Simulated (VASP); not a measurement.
Here is a VASP 6.6.1 calculation.

The input POSCAR:

```
NiO
1.0
    0.0000000000      2.0850000000      2.0850000000
    2.0850000000      0.0000000000      2.0850000000
    2.0850000000      2.0850000000      0.0000000000
Ni O
1 1
Direct
    0.0000000000      0.0000000000      0.0000000000
    0.5000000000      0.5000000000      0.5000000000
```

INCAR.step1

```
SYSTEM = NiO
PREC     = Accurate       ! precision mode
ENCUT    = 660            ! plane-wave cutoff, eV
ISMEAR   = -1             ! smearing method
SIGMA    = 0.1            ! smearing width, eV
LREAL    = .FALSE.        ! projectors in reciprocal space
LASPH    = .TRUE.         ! aspherical terms in the spheres
NELM     = 200            ! most SCF steps
ISPIN    = 2              ! spin polarisation
MAGMOM   = 2 0            ! initial moments
LMAXMIX  = 4              ! l up to which the mixer works
NBANDS   = 19             ! bands
GGA      = PE             ! functional
ALGO     = Normal         ! electronic algorithm
EDIFF    = 1E-5           ! SCF threshold, eV
LWAVE    = .TRUE.         ! write WAVECAR
LCHARG   = .FALSE.        ! write CHGCAR
GGA_COMPAT= .FALSE.
```

INCAR.step2

```
SYSTEM = NiO
PREC     = Accurate       ! precision mode
ENCUT    = 660            ! plane-wave cutoff, eV
EDIFF    = 1E-6           ! SCF threshold, eV
ISMEAR   = -1             ! smearing method
SIGMA    = 0.1            ! smearing width, eV
LREAL    = .FALSE.        ! projectors in reciprocal space
LASPH    = .TRUE.         ! aspherical terms in the spheres
NELM     = 200            ! most SCF steps
ALGO     = Normal         ! electronic algorithm
ISIF     = 2              ! what is computed and relaxed
LWAVE    = .FALSE.        ! write WAVECAR
LCHARG   = .FALSE.        ! write CHGCAR
ISPIN    = 2              ! spin polarisation
MAGMOM   = 2 0            ! initial moments
LORBIT   = 11             ! projections on sites
LMAXMIX  = 4              ! l up to which the mixer works
METAGGA  = R2SCAN         ! meta-GGA
LMIXTAU  = .TRUE.       
NBANDS   = 19             ! bands
ISTART   = 1            
GGA_COMPAT= .FALSE.
```

KPOINTS

```
Automatic mesh
0
G
  6 6 6
  0 0 0
```

Potentials or basis: VASP PAW PBE potentials, release 64 (Ni, O).

The run is started by

```sh
$ cat potpaw_PBE.64/Ni/POTCAR potpaw_PBE.64/O/POTCAR > POTCAR
$ cp INCAR.step1 INCAR
$ mpirun -np 1 vasp_std > vasp.out
$ cp INCAR.step2 INCAR
$ mpirun -np 1 vasp_std > vasp.out
```

(1) Estimate the net moment.

(2) Predict the site moments.

Answers

(1) 2.00 μB per cell.

(2) Ni +1.69; O +0.28 μB.

Caveat: the k points lie up to 0.43 Å⁻¹ apart; a cell with one magnetic atom can't hold antiferromagnetic order, which such compounds often take.

The r2SCAN single point behind this (2 atoms in its input) took 1.9 min of wall time on one MPI rank of Intel Xeon 8481C. The host was shared with other jobs.
